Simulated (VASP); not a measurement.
Wanted: the native input for a VASP 6.6.1 run.

```
Task                   : relaxation of cell and atoms
Functional             : PBE
Potentials or basis    : VASP PAW PBE potentials, release 64 (Cd, Ga_d)
Cutoff                 : 600 eV
k mesh                 : 6 × 6 × 6
Occupations            : gaussian, width 0.1 eV
Spin                   : no spin polarisation
Dipole correction      : no
Further INCAR settings : ALGO = Normal; EDIFF = 1e-07; IBRION = 2; EDIFFG = -0.04; NSW = 90; ISIF = 3
```

The structure of CdGa lies in POSCAR:

```
CdGa
1.0
    0.0000000000      2.7606033588      2.7606033588
    2.7606033588      0.0000000000      2.7606033588
    2.7606033588      2.7606033588      0.0000000000
Cd Ga
1 1
Direct
    0.0000000000      0.0000000000      0.0000000000
    0.5000000000      0.5000000000      0.5000000000
```

The input as run:

INCAR

```
SYSTEM = CdGa
  ALGO = Normal
  EDIFF = 1E-7
  EDIFFG = -0.04
  ENCUT = 600
  GGA = PE
  IBRION = 2
  ISIF = 3
  ISMEAR = 0
  LASPH = .TRUE.
  LCHARG = .FALSE.
  LREAL = .FALSE.
  LWAVE = .FALSE.
  NELM = 60
  NSW = 90
  PREC = Accurate
  SIGMA = 0.1
```

KPOINTS

```
k-points
0
G
  6 6 6
  0 0 0
```

Potentials or basis: VASP PAW PBE potentials, release 64 (Cd, Ga_d).

Run with:

```sh
$ cat potpaw_PBE.64/Cd/POTCAR potpaw_PBE.64/Ga_d/POTCAR > POTCAR
$ mpirun -np 1 vasp_std > vasp.out
```

It gave:

```
Relaxed volume                        : 23.58 Å³/atom
Relaxed cell                          : a = 4.055 Å, b = 4.055 Å, c = 4.055 Å, α = 60.00°, β = 60.00°, γ = 60.00°
Space group after relaxing (to 0.1 Å) : Fm-3m (No. 225)
Energy gained by relaxing             : 45.7 meV/atom
Ionic steps                           : 2
Pressure after relaxing               : 0.2 GPa
Band gap on the k mesh                : zero (an odd number of electrons rules out a gap without spin polarisation)
```

Run time: 18 s on 1 thread of Intel(R) Xeon(R) Platinum 8488C (Sapphire Rapids), on a shared host, peak memory 0.18 GiB.
